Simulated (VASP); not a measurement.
Runs of VASP 6.6.1 on LiBr. The structure is that of space group Fm-3m (No. 225), or close to it. The cells are those of the table. 

| level | potentials or basis | cell | k mesh | smearing | gap on the mesh (eV) | pressure (GPa) |
| --- | --- | --- | --- | --- | --- | --- |
| LDA | VASP PAW LDA potentials, release 64 (Br, Li_sv) | a = 3.890 Å, angles 60.0°, 2 atoms | 8 × 8 × 8 | fermi-dirac 0.05 eV | (b) | (c) |
| PBE | VASP PAW PBE potentials, release 64 (Br, Li_sv) | a = 3.890 Å, angles 60.0°, 2 atoms | 8 × 8 × 8 | gaussian 0.05 eV | 4.94 | (a) |
| PBE | VASP PAW PBE potentials, release 64 (Br, Li_sv) | a = 3.890 Å, angles 60.0°, 2 atoms | 4 × 4 × 4 | fermi-dirac 0.03 eV | 4.94 | 0.2 |
| PBEsol | VASP PAW PBE potentials, release 64 (Br, Li_sv) | a = 3.890 Å, angles 60.0°, 2 atoms | 8 × 8 × 8 | fermi-dirac 0.05 eV | 4.77 | -1.3 |
| RPBE | VASP PAW PBE potentials, release 64 (Br, Li_sv) | a = 3.890 Å, angles 60.0°, 2 atoms | 8 × 8 × 8 | gaussian 0.02 eV | 5.17 | 1.6 |
| PBEsol | VASP PAW PBE potentials, release 64 (Br, Li_sv) | a = 3.941 Å, angles 60.0°, 2 atoms | 8 × 8 × 8 | fermi-dirac 0.05 eV | 4.61 | -2.1 |
| PBEsol | VASP PAW PBE potentials, release 64 (Br, Li_sv) | a = 3.916 Å, angles 60.0°, 2 atoms | 8 × 8 × 8 | fermi-dirac 0.05 eV | 4.68 | -1.7 |

Alike in all rows: task single point; no spin polarisation; cutoff (eV) 750.

**Question.** Fill in the values left out.

**Answer.** (a) 0.1; (b) 4.66; (c) -2.8.

Caveats: some runs use coarse meshes; the PAW data sets were made with another functional, which shifts forces and pressure a little (some runs).

A k mesh can miss the band edges, and the runs leave out spin-orbit coupling on Br.

Wall-clock times with 2 atoms in the input: PBE single point (2 runs), 8.6 to 16 s each; RPBE single point, 12 s; PBEsol single point (3 runs), 11 to 24 s each; LDA single point, 28 s. They ran on one MPI rank of various AMD EPYC and Intel Xeon processors. Launch command: `mpirun -np 1 vasp_std > vasp.out`. Each time covers all that its run computed. The hosts were shared with other jobs, which can slow a run.
